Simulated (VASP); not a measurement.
Input of a VASP 6.6.1 run:

INCAR

```
SYSTEM = CoH4
PREC = Accurate
ENCUT = 520
EDIFF = 1E-7
ISMEAR = 0
SIGMA = 0.1
LREAL = .FALSE.
LASPH = .TRUE.
NELM = 100
ALGO = Normal
ISIF = 2
LWAVE = .FALSE.
LCHARG = .FALSE.
GGA = PE
NBANDS = 24
```

The input KPOINTS:

```
Automatic mesh
0
G
  14 14 4
  0 0 0
```

The input POSCAR:

```
CoH4
1.0
    2.5511680249     -0.0012451617     -0.0070717840
    0.0012147954      2.5511699573     -0.0064649151
    0.3649457717      0.3492152195     10.7185110555
Co H
2 8
Direct
    0.7498368433      0.7618402973      0.7501706613
    0.2501631567      0.2381597027      0.2498293387
    0.7374676980      0.2499754151      0.8441515460
    0.7378235996      0.2262578727      0.3438091923
    0.7625032884      0.2500482297      0.1558488538
    0.7622060228      0.2737101862      0.6561912174
    0.2625323020      0.7500245849      0.1558484540
    0.2621764004      0.7737421273      0.6561908077
    0.2374967116      0.7499517703      0.8441511462
    0.2377939772      0.7262898138      0.3438087826
```

Potentials or basis: VASP PAW PBE potentials, release 64 (Co, H).

Command:

```bash
$ cat potpaw_PBE.64/Co/POTCAR potpaw_PBE.64/H/POTCAR > POTCAR
$ mpirun -np 1 vasp_std > vasp.out
```

**Question.** Predict the pressure.

**Answer.** -0.4 GPa.

**Question.** Predict the band gap on the k mesh.

**Answer.** Zero (bands 13 and 14 overlap by 2.61 eV).

Stress tensor (GPa, compression positive):
```
-0.47  0.00  0.00
 0.00 -0.48  0.00
 0.00  0.00 -0.25
```

Caveat: the run has no spin polarisation. Spin polarisation is off, so any magnetic state and its effect on volume and gap are missing.

Run time: the PBE single point behind this (10 atoms in its input) took 15 min (wall time) on one MPI rank of Intel Xeon 8259CL. The host was shared with other jobs, which can slow a run.
